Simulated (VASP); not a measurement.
# Sn3H2 (R-3c) in VASP: notebook

Sn3H2 is run at these levels: PBE; tasks: single point.

All numbers are computed with VASP 6.6.1; they aren't measurements. Logs are shortened: lines on timing, memory, paths and dates and some standing lists are left out, and cuts for length are marked.

### 1 The cell of the first run

It takes space group R-3c (No. 167, trigonal). The conventional cell has a = 6.133 Å, b = 6.133 Å, c = 16.745 Å, α = 90.00°, β = 90.00°, γ = 120.00°. Within 3.7 Å of Sn (site symmetry 2) lie 4 H at 2.39 to 2.54 Å and 12 Sn at 3.25 to 3.69 Å. H (site symmetry 3) has 6 Sn at 2.39 to 2.54 Å within 3.2 Å.

### 2 Single point, PBE

Input file INCAR:

```
  PREC = Accurate
  ENCUT = 520
  EDIFF = 1E-7
  ISMEAR = 0
  SIGMA = 0.1
  LREAL = F
  LASPH = T
  NELM = 60
  ALGO = Normal
  ISIF = 2
  LWAVE = F
  LCHARG = T
  GGA = PE
  LELF = T
  LVHAR = T
  NBANDS = 55
```

Input file KPOINTS:

```
Automatic mesh
0
Gamma
  6 6 6
```

Input file POSCAR:

```
Sn3H2
1.0
    3.0665626032      1.7704807444      5.5816044455
   -3.0665626032      1.7704807444      5.5816044455
    0.0000000000     -3.5409614890      5.5816044455
Sn H
6 4
Direct
    0.0562500000      0.4437500000      0.7500000000
    0.7500000000      0.0562500000      0.4437500000
    0.4437500000      0.7500000000      0.0562500000
    0.9437500000      0.5562500000      0.2500000000
    0.2500000000      0.9437500000      0.5562500000
    0.5562500000      0.2500000000      0.9437500000
    0.8521800000      0.8521800000      0.8521800000
    0.6478200000      0.6478200000      0.6478200000
    0.1478200000      0.1478200000      0.1478200000
    0.3521800000      0.3521800000      0.3521800000
```

Potentials or basis: VASP PAW PBE potentials, release 64 (Sn_d, H).

The run is started by

```sh
> cat potpaw_PBE.64/Sn_d/POTCAR potpaw_PBE.64/H/POTCAR > POTCAR
> mpirun -np 1 vasp_std > vasp.out
```

OUTCAR:

```text
PREC = Accurate
   ENCUT = 520
   EDIFF = 1E-7
   ISMEAR = 0
   LREAL = F
   LASPH = T
   NELM = 60
   ISIF = 2
   GGA = PE

 ion  position               nearest neighbor table
   1  0.056  0.444  0.750-   2 3.25   3 3.25   4 3.38   4 3.38   5 3.51   6 3.51   6 3.51   5 3.51
                             3 3.69   2 3.69   3 3.69   2 3.69
   2  0.750  0.056  0.444-   1 3.25   3 3.25   5 3.38   5 3.38   4 3.51   4 3.51   6 3.51   6 3.51
                             1 3.69   3 3.69   3 3.69   1 3.69
   3  0.444  0.750  0.056-   1 3.25   2 3.25   6 3.38   6 3.38   4 3.51   4 3.51   5 3.51   5 3.51
                             1 3.69   2 3.69   2 3.69   1 3.69
   4  0.944  0.556  0.250-   6 3.25   5 3.25   1 3.38   1 3.38   2 3.51   3 3.51   2 3.51   3 3.51
                             6 3.69   5 3.69   6 3.69   5 3.69
   5  0.250  0.944  0.556-   4 3.25   6 3.25   2 3.38   2 3.38   1 3.51   1 3.51   3 3.51   3 3.51
                             4 3.69   6 3.69   6 3.69   4 3.69
   6  0.556  0.250  0.944-   4 3.25   5 3.25   3 3.38   3 3.38   1 3.51   1 3.51   2 3.51   2 3.51
                             4 3.69   5 3.69   5 3.69   4 3.69
   7  0.852  0.852  0.852-
   8  0.648  0.648  0.648-
   9  0.148  0.148  0.148-
  10  0.352  0.352  0.352-

  LATTYP: Found a trigonal (rhomboedric) cell.
 ALAT       =     6.6100466301
 COS(alpha) =     0.5695481095

  Lattice vectors:

 A1 = (   3.0665626032,   1.7704807444,   5.5816044455)
 A2 = (  -3.0665626032,   1.7704807444,   5.5816044455)
 A3 = (   0.0000000000,  -3.5409614890,   5.5816044455)

Analysis of symmetry for initial positions (statically):
=====================================================================
 Subroutine PRICEL returns:
 Original cell was already a primitive cell.

 Routine SETGRP: Setting up the symmetry group for a
 trigonal (rhombohedral) supercell.

 Subroutine GETGRP returns: Found 12 space group operations
 (whereof  6 operations were pure point group operations)
 out of a pool of 12 trial point group operations.

The static configuration has the point symmetry S_6 .
 The point group associated with its full space group is D_3d.

Analysis of symmetry for dynamics (positions and initial velocities):
=====================================================================
 Subroutine PRICEL returns:
 Original cell was already a primitive cell.

 Routine SETGRP: Setting up the symmetry group for a
 trigonal (rhombohedral) supercell.

 Subroutine GETGRP returns: Found 12 space group operations
 (whereof  6 operations were pure point group operations)
 out of a pool of 12 trial point group operations.

The dynamic configuration has the point symmetry S_6 .
 The point group associated with its full space group is D_3d.

 Subroutine INISYM returns: Found 12 space group operations
 (whereof  6 operations are pure point group operations),
 and found     1 'primitive' translations

----------------------------------------------------------------------------------------

                                     Primitive cell

  volume of cell :     181.8249

  direct lattice vectors                    reciprocal lattice vectors
     3.066562603  1.770480744  5.581604446     0.163049011  0.094136390  0.059719985
    -3.066562603  1.770480744  5.581604446    -0.163049011  0.094136390  0.059719985
     0.000000000 -3.540961489  5.581604446     0.000000000 -0.188272781  0.059719985

  length of vectors
     6.610046630  6.610046630  6.610046630     0.197517383  0.197517383  0.197517383

  position of ions in fractional coordinates (direct lattice)
     0.056250000  0.443750000  0.750000000
     0.750000000  0.056250000  0.443750000
     0.443750000  0.750000000  0.056250000
     0.943750000  0.556250000  0.250000000
     0.250000000  0.943750000  0.556250000
     0.556250000  0.250000000  0.943750000
     0.852180000  0.852180000  0.852180000
     0.647820000  0.647820000  0.647820000
     0.147820000  0.147820000  0.147820000
     0.352180000  0.352180000  0.352180000

  ion indices of the primitive-cell ions
   primitive index   ion index
                 1           1
                 2           2
                 3           3
                 4           4
                 5           5
                 6           6
                 7           7
                 8           8
                 9           9
                10          10

----------------------------------------------------------------------------------------

 KPOINTS: Automatic mesh

Automatic generation of k-mesh.
 Grid dimensions read from file:
 generate k-points for:    6    6    6

 Generating k-lattice:

  Cartesian coordinates                     Fractional coordinates (reciprocal lattice)
     0.027174835  0.015689398  0.009953331     0.166666667 -0.000000000  0.000000000
    -0.027174835  0.015689398  0.009953331    -0.000000000  0.166666667  0.000000000
     0.000000000 -0.031378797  0.009953331    -0.000000000 -0.000000000  0.166666667

  Length of vectors
     0.032919564  0.032919564  0.032919564

  Shift w.r.t. Gamma in fractional coordinates (k-lattice)
     0.000000000  0.000000000  0.000000000

 Subroutine IBZKPT returns following result:
 ===========================================

 Found     32 irreducible k-points:

 Following reciprocal coordinates:
            Coordinates               Weight
  0.000000  0.000000  0.000000      1.000000
  0.166667 -0.000000  0.000000      6.000000
  0.333333 -0.000000  0.000000      6.000000
  0.500000  0.000000  0.000000      3.000000
  0.166667  0.166667  0.000000      6.000000
  0.333333  0.166667  0.000000     12.000000
[... 16 lines left out ...]
  0.500000  0.500000  0.166667      6.000000
 -0.333333  0.500000  0.166667     12.000000
 [... further k-points ...]
   k-points           NKPTS =     32   k-points in BZ     NKDIM =     32   number of bands    NBANDS=     55
   number of dos      NEDOS =    301   number of ions     NIONS =     10
   total plane-waves  NPLWV = 125000
   dimension x,y,z NGX =    50 NGY =   50 NGZ =   50
   dimension x,y,z NGXF=   100 NGYF=  100 NGZF=  100
   ions per type =               6   4
   NGX,Y,Z   is equivalent  to a cutoff of  12.58, 12.58, 12.58 a.u.
   NGXF,Y,Z  is equivalent  to a cutoff of  25.15, 25.15, 25.15 a.u.
 SYSTEM =  unknown system
   PREC   = accura    normal or accurate (medium, high low for compatibility)
   ISTART =      0    job   : 0-new  1-cont  2-samecut
   ICHARG =      2    charge: 1-file 2-atom 10-const
   ISPIN  =      1    spin polarized calculation?
   LNONCOLLINEAR =      F non collinear calculations
   LSORBIT =      F    spin-orbit coupling
   LASPH  =      T    aspherical Exc in radial PAW
   ENCUT  =  520.0 eV  38.22 Ry    6.18 a.u.  12.29 12.29 12.29*2*pi/ulx,y,z
   NELM   =     60;   NELMIN=  2; NELMDL= -5     # of ELM steps
   EDIFF  = 0.1E-06   stopping-criterion for ELM
   LREAL  =      F    real-space projection
   EDIFFG = 0.1E-05   stopping-criterion for IOM
   NSW    =      0    number of steps for IOM
   IBRION =     -1    ionic relax: 0-MD 1-quasi-New 2-CG
   NFREE  =      0    steps in history (QN), initial steepest desc. (CG)
   ISIF   =      2    stress and relaxation
   ISYM   =      2    0-nonsym 1-usesym 2-fastsym
   POTIM  = 0.5000    time-step for ionic-motion
   TEBEG  =    0.0;   TEEND  =   0.0 temperature during run
   PSTRESS=    0.0 pullay stress
   NELECT =      88.0000    total number of electrons
   NUPDOWN=      -1.0000    fix difference up-down
   EMIN   =  10.00;   EMAX   =-10.00  energy-range for DOS
   EFERMI =   0.00;   METHOD = LEGACY
   ISMEAR =     0;   SIGMA  =   0.10  broadening in eV -4-tet -1-fermi 0-gaus
   EFERMI_NEDOS =   21; number of points for ismear=-14 and -15
   IALGO  =     38    algorithm
   IMIX   =      4    mixing-type and parameters
     AMIX     =   0.40;   BMIX     =  1.00
     AMIX_MAG =   1.60;   BMIX_MAG =  1.00
  volume/ion in A,a.u.               =      18.18       122.70
  Fermi-wavevector in a.u.,A,eV,Ry     =   1.285340  2.428940 22.478162  1.652098
  Thomas-Fermi vector in A             =   2.417480
   LORBIT       =      0    0 simple, 1 ext, 2 COOP (PROOUT), +10 PAW based schemes
   GGA     = PE    functional components
   LHFCALC =     F    Hartree Fock is set to
   AEXX    =    0.0000 exact exchange contribution
   IVDW    =     0    specifies the selected vdW correction
   LEPSILON=     F    determine dielectric tensor
   LRPA    =     F    only Hartree local field effects (RPA)
 non-spin polarized calculation
 Gauss-broadening in eV      SIGMA  =   0.10
  energy-cutoff  :      520.00
  volume of cell :      181.82
 maximum number of plane-waves:      4938
 NGX is ok and might be reduce to    50

 number of electron      88.0000000 magnetization

 Free energy of the ion-electron system (eV)
  ---------------------------------------------------
  ext. energy  EPLUGINS =         0.00000000
  ---------------------------------------------------
  free energy    TOTEN  =       -32.00910372 eV

  energy without entropy =      -31.99289175  energy(sigma->0) =      -32.00099774

 E-fermi :   7.2807     XC(G=0): -10.2185

 val. band max:        7.2788361904   @ k =  -0.1667   0.1667   0.1667
 cond. band min:       7.2894509174   @ k =   0.5000   0.5000   0.0000
 fundamental gap:      0.0106147270
 Fermi energy:         7.2807358031

 k-point     1 :       0.0000    0.0000    0.0000
  band No.  band energies     occupation
      1     -14.3201      2.00000
      2     -14.3196      2.00000
      3     -14.3144      2.00000
      4     -14.3144      2.00000
      5     -14.3008      2.00000
      6     -14.2939      2.00000
[... 47 lines left out ...]
     54      12.2248      0.00000
[... 1333 lines left out ...]
     54      11.2503      0.00000
     55      11.6365      0.00000

 [... further k-points ...]

------------------------ aborting loop because EDIFF is reached ----------------------------------------

  FORCE on cell =-STRESS in cart. coord.  units (eV):
  Direction    XX          YY          ZZ          XY          YZ          ZX
  --------------------------------------------------------------------------------------
  -------------------------------------------------------------------------------------
  Total        0.5900087      0.5900087      0.2817179      0.0000000     -0.0000000      0.0000000
  in kB        5.1989505      5.1989505      2.4823992      0.0000000     -0.0000000      0.0000000
  external PRESSURE =       4.2934334 kB  Pullay stress =       0.0000000 kB

 VOLUME and BASIS-vectors are now :
 -----------------------------------------------------------------------------
  energy-cutoff  :      520.00
  volume of cell :      181.82
      direct lattice vectors                 reciprocal lattice vectors
     3.066562603  1.770480744  5.581604446     0.163049011  0.094136390  0.059719985
    -3.066562603  1.770480744  5.581604446    -0.163049011  0.094136390  0.059719985
     0.000000000 -3.540961489  5.581604446     0.000000000 -0.188272781  0.059719985

 POSITION                                       TOTAL-FORCE (eV/Angst)
 -----------------------------------------------------------------------------------
     -1.18829     -1.77048      6.97701         0.489921      0.000000      0.000000
      2.12743     -0.14385      6.97701        -0.244961      0.424284      0.000000
     -0.93913      1.91433      6.97701        -0.244961     -0.424284      0.000000
      1.18829      1.77048      9.76781        -0.489921      0.000000      0.000000
     -2.12743      0.14385      9.76781         0.244961     -0.424284      0.000000
      0.93913     -1.91433      9.76781         0.244961      0.424284      0.000000
      0.00000     -0.00000     14.26960         0.000000     -0.000000      0.168327
      0.00000     -0.00000     10.84762         0.000000      0.000000     -0.168327
      0.00000     -0.00000      2.47522         0.000000      0.000000     -0.168327
      0.00000     -0.00000      5.89719         0.000000     -0.000000      0.168327
 -----------------------------------------------------------------------------------
    total drift:                               -0.000000     -0.000000      0.000000

  FREE ENERGIE OF THE ION-ELECTRON SYSTEM (eV)
  ---------------------------------------------------
  free  energy   TOTEN  =       -32.0091037211 eV

  energy  without entropy=      -31.9928917547  energy(sigma->0) =      -32.00099774
```

Wall time 9.4 min (1 thread of Intel Xeon Platinum 8259CL at 2.50GHz (Skylake/Cascade Lake), shared host); peak memory 0.47 GiB.

Results:

| Item | Value |
| --- | --- |
| Free energy | -32.0091 eV |
| Pressure | 0.4 GPa |
| Largest force | 0.490 eV/Å |
| Band gap on the k mesh | zero (bands 44 and 45 overlap by 2.25 eV) |

Forces in eV/Å, atoms in the order of the input:
```
Sn   0.490  0.000  0.000
Sn  -0.245  0.424  0.000
Sn  -0.245 -0.424  0.000
Sn  -0.490  0.000  0.000
Sn   0.245 -0.424  0.000
Sn   0.245  0.424  0.000
H    0.000  0.000  0.168
H    0.000  0.000 -0.168
H    0.000  0.000 -0.168
H    0.000  0.000  0.168
```

Caveat: spin-orbit coupling is left out, which moves the levels of the heavy elements.

[end of part 1 of 2]

The gap in the log of VASP goes by the Fermi energy; the results here count the filled bands.